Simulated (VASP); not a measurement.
Set up this calculation in VASP 6.6.1, as the native input.

| Item | Value |
| --- | --- |
| Task | single point |
| Functional | LDA |
| Potentials or basis | VASP PAW LDA potentials, release 64 (H, Si, Cl) |
| Cutoff | 400 eV |
| k mesh | 1 × 1 × 1 |
| Occupations | fermi-dirac, width 0.05 eV |
| Spin | no spin polarisation |
| Dipole correction | no |
| Further INCAR settings | LREAL = Auto; ALGO = Normal; EDIFF = 1e-06; NBANDS = 76; NELMDL = -8 |

The structure of Si20H8Cl3 lies in POSCAR:

```
Si20H8Cl3
1.0
    7.6791800000      0.0000000000      0.0000000000
    0.0000000000      7.6791800000      0.0000000000
    0.0000000000      0.0000000000     19.2197350000
H Si Cl
8 20 3
Direct
    0.4093926695      0.0000000000      0.0520298537
    0.0906086327      0.0000000000      0.0520298537
    0.9093939718      0.0000000000      0.0520298537
    0.5906099349      0.0000000000      0.0520298537
    0.4093926695      0.5000013022      0.0520298537
    0.0906086327      0.5000013022      0.0520298537
    0.9093939718      0.5000013022      0.0520298537
    0.5906099349      0.5000013022      0.0520298537
    0.2500006511      0.0000000000      0.0970616921
    0.7500019533      0.0000000000      0.0970616921
    0.2500006511      0.5000013022      0.0970616921
    0.7500019533      0.5000013022      0.0970616921
    0.2599886967      0.2477347842      0.1626609316
    0.7636231994      0.2510033623      0.1597784777
    0.2514721624      0.7529319537      0.1650803198
    0.7470328863      0.7468766196      0.1665475617
    0.0083472454      0.2578139853      0.2281873293
    0.5058352585      0.2636218971      0.2243683381
   -0.0041150227      0.7510958201      0.2342904312
    0.4977745020      0.7569297764      0.2389731180
   -0.0343786706      0.0085946677      0.2960654764
    0.5018634802      0.0188952466      0.2994734319
    0.0027346670      0.4964462351      0.2991352378
    0.5080750809      0.5006393912      0.3011748081
    0.2270034040      0.1174604580      0.3136515670
    0.7375917741      0.1148429910      0.3661913133
    0.2484900732      0.4019439576      0.3517998557
    0.7566432874      0.4231050711      0.3589019307
    0.7605239101      0.0003516000      0.4636432292
    0.2331759381      0.3712505762      0.4602248678
    0.7539216427      0.5326089504      0.4594600290
```

These files were run (other wordings do the same):

INCAR

```
ALGO     = Normal         # electronic algorithm
EDIFF    = 1E-6           # SCF threshold, eV
ENCUT    = 400            # plane-wave cutoff, eV
GGA      = CA             # functional
GGA_COMPAT= F            
ISIF     = 2              # what is computed and relaxed
ISMEAR   = -1             # smearing method
LASPH    = T              # aspherical terms in the spheres
LCHARG   = F              # write CHGCAR
LREAL    = Auto         
LWAVE    = F              # write WAVECAR
NBANDS   = 76             # bands
NELM     = 120            # most SCF steps
NELMDL   = -8           
PREC     = Accurate       # precision mode
SIGMA    = 0.05           # smearing width, eV
```

KPOINTS

```
k-points
0
Gamma
  1 1 1
```

Potentials or basis: VASP PAW LDA potentials, release 64 (H, Si, Cl).

Run with:

```console
$ cat potpaw_LDA.64/H/POTCAR potpaw_LDA.64/Si/POTCAR potpaw_LDA.64/Cl/POTCAR > POTCAR
$ mpirun -np 1 vasp_gam > vasp.out
```

It gave:

| Item | Value |
| --- | --- |
| Largest force | 1.183 eV/Å |
| Band gap on the k mesh | zero (an odd number of electrons rules out a gap without spin polarisation) |

Caveat: the k points lie up to 0.82 Å⁻¹ apart, too coarse for converged energies and pressures of a metal; there is no dipole correction, which matters where the two faces differ; an odd number of electrons without spin polarisation forces a metal; a magnetic or distorted state may lie lower.

It took 2.8 min on 1 thread of Intel Xeon 8481C (shared host), peak memory 0.48 GiB.
